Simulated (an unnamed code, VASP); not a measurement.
**AlAu3: VASP beside the unnamed code**

```
Al Au
1.0
    -2.69979    2.69979    2.69979
     2.69979   -2.69979    2.69979
     2.69979    2.69979   -2.69979
Al Au
1 3
Direct
  0.00000 0.00000 0.00000
  0.50000 0.50000 0.00000
  0.50000 0.00000 0.50000
  0.00000 0.50000 0.50000
```

Alike in both runs: task relaxation of cell and atoms; functional PBE; k mesh 12 × 12 × 12; occupations gaussian, width 0.1 eV; no spin polarisation.

|  | VASP | unnamed code |
| --- | --- | --- |
| version | VASP 6.6.1 | unnamed code |
| potentials or method | VASP PAW PBE potentials, release 64 (Al, Au) | scalar-relativistic, plane waves, PAW |
| plane-wave cutoff (eV) | 600 | 420 |
| valence electrons in the cell | 36 | 60 |

|  | VASP | unnamed code | unnamed code less VASP |
| --- | --- | --- | --- |
| gap on the k mesh at the Fermi level, each at its own relaxed structure (eV) | none | none | - |
| relaxed volume (Å³/atom) | 19.69 | 19.72 | +0.025 |
| relaxed length of the cell vector where the two differ most in proportion (Å) | 4.677 | 4.679 | +0.0020 |

A gap of «none» marks a metal or a gap that the smearing closes. VASP's potentials hold 36 valence electrons a cell and the unnamed code's 60, so a difference there can come from the potentials and not from the codes.

Neither program's run includes spin-orbit coupling.

Time and hardware:

|  | VASP | unnamed code |
| --- | --- | --- |
| wall time | not given | 32 s |
| run on | 1 core | 1 thread |
| processor | Intel Xeon 6975P-C (Granite Rapids) | Arm Neoverse V2 |
| launch command | `mpirun -np 1 vasp_std > vasp.out` | `dft run input.yaml --threads 1 --pin off --max-ram 2048MiB --backend cpu --events-out ev --progress --plain --runs-dir out` |

Each time is that of a single run on a shared host, so it is rough. The unnamed code's time covers its whole relaxation, of 4 steps. The unnamed code was a development build. These times show the scale of the cost.
